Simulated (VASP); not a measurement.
# Ti6N in VASP: further runs

Ti6N is run at these levels: PBEsol; tasks: single point.

All numbers are computed with VASP 6.6.1; they aren't measurements. Logs are shortened: lines on timing, memory, paths and dates and some standing lists are left out, and cuts for length are marked.

## (1) The cell of the first run

The cell holds a slab with vacuum, 14 atoms: a = 5.900 Å, b = 5.900 Å, c = 15.685 Å, α = 90.00°, β = 90.00°, γ = 60.00°.

## (2) Single point, PBEsol

INCAR

```
SYSTEM = Ti6N
PREC = Accurate ; ENCUT = 520
EDIFF = 1E-6 ; ISMEAR = 0
SIGMA = 0.1 ; LREAL = .FALSE.
LASPH = .TRUE. ; NELM = 120
ALGO = Normal ; ISIF = 2
LWAVE = .FALSE. ; LCHARG = .FALSE.
GGA = PS ; NBANDS = 90
GGA_COMPAT = .FALSE. ; NELMDL = -8
```

KPOINTS

```
regular mesh
0
G
  3 3 1
  0 0 0
```

POSCAR

```
Ti6N
1.0
    5.9000000000      0.0000000000      0.0000000000
    2.9500000000      5.1095500000      0.0000000000
    0.0000000000      0.0000000000     15.6846000000
Ti N
12 2
Direct
    0.0000000000      0.0000000000      0.0637568060
    0.5000000000      0.0000000000      0.0637568060
    0.0000000000      0.5000000000      0.0637568060
    0.5000000000      0.5000000000      0.0637568060
   -0.1648014340      0.3320171052      0.2048096859
    0.3293990898      0.3338082610      0.2015864606
   -0.1655964561      0.8325525731      0.2062287849
    0.3306796897      0.8364863833      0.2024327684
    0.0126466674      0.0041625975      0.3545505783
    0.4861938285      0.0081533599      0.3469575890
    0.0172145185      0.4727024885      0.3584758298
    0.4961220627      0.4961511288      0.3424649019
    0.1772322072      0.1705799924      0.5264198003
    0.2646621944      0.1195484925      0.5910775538
```

Potentials or basis: VASP PAW PBE potentials, release 64 (Ti_sv, N).

Started as:

```bash
$ cat potpaw_PBE.64/Ti_sv/POTCAR potpaw_PBE.64/N/POTCAR > POTCAR
$ mpirun -np 1 vasp_std > vasp.out
```

OUTCAR:

```text
SYSTEM = Ti6N
   PREC = Accurate
   ENCUT = 520
   EDIFF = 1E-6
   ISMEAR = 0
   LREAL = .FALSE.
   LASPH = .TRUE.
   NELM = 120
   ISIF = 2
   GGA = PS
   NELMDL = -8

 ion  position               nearest neighbor table
   1  0.000  0.000  0.064-   8 2.75   5 2.79   7 2.81
   2  0.500  0.000  0.064-   6 2.75   8 2.76   7 2.81
   3  0.000  0.500  0.064-   6 2.74   5 2.79   7 2.81
   4  0.500  0.500  0.064-   6 2.76   8 2.77   5 2.80
   5  0.835  0.332  0.205-  12 2.77   1 2.79   3 2.79   4 2.80   9 2.89
   6  0.329  0.334  0.202-   3 2.74   2 2.75   4 2.76  12 2.78  10 2.82
   7  0.834  0.833  0.206-   3 2.81   1 2.81   2 2.81  10 2.84
   8  0.331  0.836  0.202-   1 2.75   2 2.76   4 2.77  12 2.80  10 2.82   9 2.89
   9  0.013  0.004  0.355-  11 2.78  10 2.81   5 2.89   8 2.89
  10  0.486  0.008  0.347-  11 2.76   9 2.81   8 2.82   6 2.82   7 2.84  12 2.91
  11  0.017  0.473  0.358-  10 2.76   9 2.78  12 2.91
  12  0.496  0.496  0.342-   5 2.77   6 2.78   8 2.80  11 2.91  10 2.91
  13  0.177  0.171  0.526-  14 1.11
  14  0.265  0.120  0.591-  13 1.11

  LATTYP: Found a hexagonal cell.
 ALAT       =     5.9000001019
 C/A-ratio  =     2.6584067337

  Lattice vectors:

 A1 = (  -2.9500000000,  -5.1095500000,   0.0000000000)
 A2 = (   5.9000000000,   0.0000000000,   0.0000000000)
 A3 = (   0.0000000000,   0.0000000000,  15.6846000000)

Analysis of symmetry for initial positions (statically):
=====================================================================
 Subroutine PRICEL returns:
 Original cell was already a primitive cell.

 Routine SETGRP: Setting up the symmetry group for a
 hexagonal supercell.

 Subroutine GETGRP returns: Found  1 space group operations
 (whereof  1 operations were pure point group operations)
 out of a pool of 24 trial point group operations.

The static configuration has the point symmetry C_1 .

Analysis of symmetry for dynamics (positions and initial velocities):
=====================================================================
 Subroutine PRICEL returns:
 Original cell was already a primitive cell.

 Routine SETGRP: Setting up the symmetry group for a
 hexagonal supercell.

 Subroutine GETGRP returns: Found  1 space group operations
 (whereof  1 operations were pure point group operations)
 out of a pool of 24 trial point group operations.

The dynamic configuration has the point symmetry C_1 .

 Subroutine INISYM returns: Found  1 space group operations
 (whereof  1 operations are pure point group operations),
 and found     1 'primitive' translations

----------------------------------------------------------------------------------------

                                     Primitive cell

  volume of cell :     472.8334

  direct lattice vectors                    reciprocal lattice vectors
     5.900000000  0.000000000  0.000000000     0.169491525 -0.097855976  0.000000000
     2.950000000  5.109550000  0.000000000     0.000000000  0.195711951  0.000000000
     0.000000000  0.000000000 15.684600000     0.000000000  0.000000000  0.063756806

  length of vectors
     5.900000000  5.900000102 15.684600000     0.195711955  0.195711951  0.063756806

  position of ions in fractional coordinates (direct lattice)
     0.000000000  0.000000000  0.063756806
     0.500000000  0.000000000  0.063756806
     0.000000000  0.500000000  0.063756806
     0.500000000  0.500000000  0.063756806
     0.835198566  0.332017105  0.204809686
     0.329399090  0.333808261  0.201586461
     0.834403544  0.832552573  0.206228785
     0.330679690  0.836486383  0.202432768
     0.012646667  0.004162597  0.354550578
     0.486193828  0.008153360  0.346957589
     0.017214518  0.472702488  0.358475830
     0.496122063  0.496151129  0.342464902
     0.177232207  0.170579992  0.526419800
     0.264662194  0.119548493  0.591077554

  ion indices of the primitive-cell ions
   primitive index   ion index
                 1           1
                 2           2
                 3           3
                 4           4
                 5           5
                 6           6
                 7           7
                 8           8
                 9           9
                10          10
                11          11
                12          12
                13          13
                14          14

----------------------------------------------------------------------------------------

 KPOINTS: regular mesh

Automatic generation of k-mesh.
 Grid dimensions read from file:
 generate k-points for:    3    3    1

 Generating k-lattice:

  Cartesian coordinates                     Fractional coordinates (reciprocal lattice)
     0.056497175 -0.032618659  0.000000000     0.333333333  0.000000000  0.000000000
     0.000000000  0.065237317  0.000000000     0.000000000  0.333333333  0.000000000
     0.000000000  0.000000000  0.063756806     0.000000000  0.000000000  1.000000000

  Length of vectors
     0.065237318  0.065237317  0.063756806

  Shift w.r.t. Gamma in fractional coordinates (k-lattice)
     0.000000000  0.000000000  0.000000000

 Subroutine IBZKPT returns following result:
 ===========================================

 Found      5 irreducible k-points:

 Following reciprocal coordinates:
            Coordinates               Weight
  0.000000  0.000000  0.000000      1.000000
  0.333333  0.000000  0.000000      2.000000
  0.333333  0.333333  0.000000      2.000000
  0.000000  0.333333  0.000000      2.000000
 -0.333333  0.333333  0.000000      2.000000
   k-points           NKPTS =      5   k-points in BZ     NKDIM =      5   number of bands    NBANDS=     90
   number of dos      NEDOS =    301   number of ions     NIONS =     14
   total plane-waves  NPLWV = 276480
   dimension x,y,z NGX =    48 NGY =   48 NGZ =  120
   dimension x,y,z NGXF=    96 NGYF=   96 NGZF=  240
   ions per type =              12   2
   NGX,Y,Z   is equivalent  to a cutoff of  13.53, 13.53, 12.72 a.u.
   NGXF,Y,Z  is equivalent  to a cutoff of  27.05, 27.05, 25.44 a.u.
 SYSTEM =  Ti6N
   PREC   = accura    normal or accurate (medium, high low for compatibility)
   ISTART =      0    job   : 0-new  1-cont  2-samecut
   ICHARG =      2    charge: 1-file 2-atom 10-const
   ISPIN  =      1    spin polarized calculation?
   LNONCOLLINEAR =      F non collinear calculations
   LSORBIT =      F    spin-orbit coupling
   LASPH  =      T    aspherical Exc in radial PAW
   ENCUT  =  520.0 eV  38.22 Ry    6.18 a.u.  10.97 10.97 29.16*2*pi/ulx,y,z
   NELM   =    120;   NELMIN=  2; NELMDL= -8     # of ELM steps
   EDIFF  = 0.1E-05   stopping-criterion for ELM
   LREAL  =      F    real-space projection
   EDIFFG = 0.1E-04   stopping-criterion for IOM
   NSW    =      0    number of steps for IOM
   IBRION =     -1    ionic relax: 0-MD 1-quasi-New 2-CG
   NFREE  =      0    steps in history (QN), initial steepest desc. (CG)
   ISIF   =      2    stress and relaxation
   ISYM   =      2    0-nonsym 1-usesym 2-fastsym
   POTIM  = 0.5000    time-step for ionic-motion
   TEBEG  =    0.0;   TEEND  =   0.0 temperature during run
   PSTRESS=    0.0 pullay stress
   NELECT =     154.0000    total number of electrons
   NUPDOWN=      -1.0000    fix difference up-down
   EMIN   =  10.00;   EMAX   =-10.00  energy-range for DOS
   EFERMI =   0.00;   METHOD = LEGACY
   ISMEAR =     0;   SIGMA  =   0.10  broadening in eV -4-tet -1-fermi 0-gaus
   EFERMI_NEDOS =   21; number of points for ismear=-14 and -15
   IALGO  =     38    algorithm
   IMIX   =      4    mixing-type and parameters
     AMIX     =   0.40;   BMIX     =  1.00
     AMIX_MAG =   1.60;   BMIX_MAG =  1.00
  volume/ion in A,a.u.               =      33.77       227.92
  Fermi-wavevector in a.u.,A,eV,Ry     =   1.126365  2.128521 17.261677  1.268697
  Thomas-Fermi vector in A             =   2.263046
   LORBIT       =      0    0 simple, 1 ext, 2 COOP (PROOUT), +10 PAW based schemes
   GGA     = PS    functional components
   LHFCALC =     F    Hartree Fock is set to
   AEXX    =    0.0000 exact exchange contribution
   IVDW    =     0    specifies the selected vdW correction
   LEPSILON=     F    determine dielectric tensor
   LRPA    =     F    only Hartree local field effects (RPA)
 non-spin polarized calculation
 Gauss-broadening in eV      SIGMA  =   0.10
  energy-cutoff  :      520.00
  volume of cell :      472.83
 maximum number of plane-waves:     12733
 NGX is ok and might be reduce to    48
   NGX = 21   NGY = 21   NGZ = 59

 number of electron     153.9999995 magnetization

 Free energy of the ion-electron system (eV)
  ---------------------------------------------------
  ext. energy  EPLUGINS =         0.00000000
  ---------------------------------------------------
  free energy    TOTEN  =      -108.72410196 eV

  energy without entropy =     -108.57930386  energy(sigma->0) =     -108.65170291

 E-fermi :   1.7801     XC(G=0):  -6.8730

 val. band max:        1.7704443560   @ k =   0.3333   0.0000   0.0000
 cond. band min:       1.7867587960   @ k =   0.0000   0.3333   0.0000
 fundamental gap:      0.0163144400
 Fermi energy:         1.7801328503

 k-point     1 :       0.0000    0.0000    0.0000
  band No.  band energies     occupation
      1     -54.9310      2.00000
      2     -54.8821      2.00000
      3     -54.8633      2.00000
      4     -54.8082      2.00000
      5     -54.8036      2.00000
      6     -54.8017      2.00000
[... 81 lines left out ...]
     88       2.8094      0.00000
     89       2.8353      0.00000

 k-point     2 :       0.3333    0.0000    0.0000
  band No.  band energies     occupation
      1     -54.9249      2.00000
      2     -54.8643      2.00000
      3     -54.8612      2.00000
      4     -54.8245      2.00000
      5     -54.8058      2.00000
      6     -54.8029      2.00000
[... 274 lines left out ...]
      5     -54.8310      2.00000
      6     -54.7946      2.00000
[... 81 lines left out ...]
     88       2.6059      0.00000
     89       2.6504      0.00000
 [bands above 89 left out]

------------------------ aborting loop because EDIFF is reached ----------------------------------------

  FORCE on cell =-STRESS in cart. coord.  units (eV):
  Direction    XX          YY          ZZ          XY          YZ          ZX
  --------------------------------------------------------------------------------------
  -------------------------------------------------------------------------------------
  Total      -11.6696773    -12.1054279     -4.9491748     -0.4496267      0.0574851      0.3366264
  in kB      -39.5422443    -41.0187681    -16.7700850     -1.5235425      0.1947860      1.1406455
  external PRESSURE =     -32.4436992 kB  Pullay stress =       0.0000000 kB

 VOLUME and BASIS-vectors are now :
 -----------------------------------------------------------------------------
  energy-cutoff  :      520.00
  volume of cell :      472.83
      direct lattice vectors                 reciprocal lattice vectors
     5.900000000  0.000000000  0.000000000     0.169491525 -0.097855976  0.000000000
     2.950000000  5.109550000  0.000000000     0.000000000  0.195711951  0.000000000
     0.000000000  0.000000000 15.684600000     0.000000000  0.000000000  0.063756806

 POSITION                                       TOTAL-FORCE (eV/Angst)
 -----------------------------------------------------------------------------------
      0.00000      0.00000      1.00000        -0.126213     -0.036173      0.358689
      2.95000      0.00000      1.00000         0.134056     -0.094603      0.199782
      1.47500      2.55477      1.00000        -0.068738      0.129982      0.348407
      4.42500      2.55477      1.00000         0.040731     -0.001417      0.168920
      5.90712      1.69646      3.21236         0.029243     -0.000115      0.099618
      2.92819      1.70561      3.16180        -0.029792      0.016574      0.069707
      7.37901      4.25397      3.23462         0.026459     -0.034187      0.095220
      4.41864      4.27407      3.17508        -0.020815      0.002404     -0.012047
      0.08690      0.02127      5.56098         0.010659     -0.140116     -0.374116
      2.89260      0.04166      5.44189         0.012505     -0.102174     -0.233674
      1.49604      2.41530      5.62255         0.053766      0.069521     -0.398435
      4.39077      2.53511      5.37143         0.009126      0.054123     -0.095993
      1.54888      0.87159      8.25668        -0.516839      0.496731     -1.511768
      1.91417      0.61084      9.27082         0.445853     -0.360548      1.285690
 -----------------------------------------------------------------------------------
    total drift:                               -0.000128      0.000020      0.001033

  FREE ENERGIE OF THE ION-ELECTRON SYSTEM (eV)
  ---------------------------------------------------
  free  energy   TOTEN  =      -108.7241019607 eV

  energy  without entropy=     -108.5793038635  energy(sigma->0) =     -108.65170291
```

Run time: 17 min. Hardware: 1 thread of Oxide Virtual Turin-like, shared host; peak memory 0.63 GiB.

What came out:

| Quantity | Value |
| --- | --- |
| Free energy | -108.7241 eV |
| Largest force | 1.673 eV/Å |
| Band gap on the k mesh | zero (bands 77 and 78 overlap by 0.84 eV) |

Forces on the atoms (eV/Å):
```
Ti  -0.126 -0.036  0.359
Ti   0.134 -0.095  0.200
Ti  -0.069  0.130  0.348
Ti   0.041 -0.001  0.169
Ti   0.029  0.000  0.100
Ti  -0.030  0.017  0.070
Ti   0.026 -0.034  0.095
Ti  -0.021  0.002 -0.012
Ti   0.011 -0.140 -0.374
Ti   0.013 -0.102 -0.234
Ti   0.054  0.070 -0.398
Ti   0.009  0.054 -0.096
N   -0.517  0.497 -1.512
N    0.446 -0.361  1.286
```

Caveat: the k points lie up to 0.41 Å⁻¹ apart, too coarse for converged energies and pressures of a metal; the standard files for N, O and F lose accuracy on very short bonds; there is no dipole correction, which matters where the two faces differ; the PAW data sets were made with another functional, which shifts forces and pressure a little.

## (3) Single point, PBEsol

INCAR

```
SYSTEM = Ti6N
PREC = Accurate ; ENCUT = 520
EDIFF = 1E-6 ; ISMEAR = 0
SIGMA = 0.1 ; LREAL = .False.
LASPH = .True. ; NELM = 120
ALGO = Normal ; ISIF = 2
LWAVE = .False. ; LCHARG = .True.
GGA = PS ; LELF = .True.
LVHAR = .True. ; NBANDS = 90
GGA_COMPAT = .False. ; NELMDL = -8
```

KPOINTS

```
Automatic mesh
0
Gamma
  3 3 1
  0 0 0
```

POSCAR

```
Ti6N
1.0
    5.9000000000      0.0000000000      0.0000000000
    2.9500000000      5.1095500000      0.0000000000
    0.0000000000      0.0000000000     15.6846000000
Ti N
12 2
Direct
    0.0000000000      0.0000000000      0.0637568060
    0.5000000000      0.0000000000      0.0637568060
    0.0000000000      0.5000000000      0.0637568060
    0.5000000000      0.5000000000      0.0637568060
   -0.1755025700      0.3360393772      0.2040757176
    0.3362826946      0.3315708820      0.2041642120
   -0.1666993560      0.8260831189      0.2052927075
    0.3273057508      0.8376179898      0.2020192418
   -0.0162181984     -0.0007290270      0.3538684442
    0.4836952184     -0.0095067080      0.3553450518
    0.0067000422      0.4619653394      0.3634032108
    0.4613476386      0.5418721805      0.3560523061
    0.1576570966      0.1437247899      0.4318956174
    0.2822189407     -0.1203788983      0.4401768614
```

Potentials or basis: VASP PAW PBE potentials, release 64 (Ti_sv, N).

Started as:

```bash
$ cat potpaw_PBE.64/Ti_sv/POTCAR potpaw_PBE.64/N/POTCAR > POTCAR
$ mpirun -np 1 vasp_std > vasp.out
```

It took 17 min on 1 thread of Oxide Virtual Turin-like, shared host; peak memory 0.63 GiB.

The run converged. Its results:

```yaml
Free_energy: -112.7934 eV
Largest_force: 1.135 eV/Å
Band_gap_on_the_k_mesh: zero (bands 77 and 78 overlap by 0.57 eV)
```

Forces on the atoms (eV/Å):
```
Ti  -0.046  0.071  0.366
Ti  -0.031  0.032  0.360
Ti  -0.009 -0.108  0.608
Ti  -0.052  0.043  0.257
Ti  -0.051 -0.035  0.034
Ti   0.008 -0.002  0.049
Ti  -0.003 -0.047  0.012
Ti  -0.037  0.062 -0.005
Ti  -0.416 -0.025 -0.265
Ti   0.358  0.039 -0.173
Ti  -0.082  0.108  0.000
Ti   0.018  0.367  0.330
N    0.078 -0.049 -0.567
N    0.266 -0.457 -1.004
```

Levels at points of the mesh, in eV from the Fermi level:
| k point | band 74 | band 75 | band 76 | band 77 | band 78 | band 79 | band 80 | band 81 |
| --- | --- | --- | --- | --- | --- | --- | --- | --- |
| (0.00, 0.00, 0.00) | 0.03 | 0.15 | 0.22 | 0.44 | 0.52 | 0.60 | 0.70 | 0.71 |

Caveat: the k points lie up to 0.41 Å⁻¹ apart, too coarse for converged energies and pressures of a metal; there is no dipole correction, which matters where the two faces differ; the PAW data sets were made with another functional, which shifts forces and pressure a little.

The gap in the log of VASP goes by the Fermi energy; the results here count the filled bands.